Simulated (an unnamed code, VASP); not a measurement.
**One calculation of TaN, two programs**

```
Ta N
1.0
     0.00000    2.19349    2.19349
     2.19349    0.00000    2.19349
     2.19349    2.19349    0.00000
Ta N
1 1
Cartesian
  0.0000 0.0000 0.0000
  2.1935 2.1935 2.1935
```

Alike in both runs: functional r2SCAN; dispersion rVV10; k mesh 16 × 16 × 16; occupations gaussian, width 0.1 eV; no spin polarisation.

The unnamed code relaxed the structure, and its values are those at the end. VASP's run is a single point on that final structure, the one shown.

|  | VASP | unnamed code |
| --- | --- | --- |
| version | VASP 6.6.1 | unnamed code |
| potentials or method | VASP PAW PBE potentials, release 64 (Ta_sv_GW, N) | scalar-relativistic, plane waves, PAW |
| plane-wave cutoff (eV) | 770 | 500 |
| valence electrons in the cell | 18 | 18 |

The unnamed code gave:

- gap on the k mesh at the Fermi level (eV): none
- pressure (GPa): 0.0

Which values does VASP return?

gap on the k mesh at the Fermi level (eV): none; pressure (GPa): 0.5.

VASP's potentials were made for PBE, not for r2SCAN. A gap of «none» marks a metal or a gap that the smearing closes.

Neither program's run includes spin-orbit coupling.

Cost of the runs:

|  | unnamed code | VASP |
| --- | --- | --- |
| wall time | 4.4 s | not given |
| run on | 4 threads | 1 core |
| processor | Intel Xeon 6975P-C (Granite Rapids) | Intel Xeon Platinum 8259CL (Skylake/Cascade Lake) |
| launch command | `dft run input.yaml --threads 4 --pin off --max-ram 11264MiB --backend cpu --events-out ev --progress --plain --runs-dir out` | `mpirun -np 1 vasp_std > vasp.out` |

Each time is that of a single run on a shared host, so it is rough. The unnamed code's time covers its whole relaxation, of 4 steps. The unnamed code was a development build.
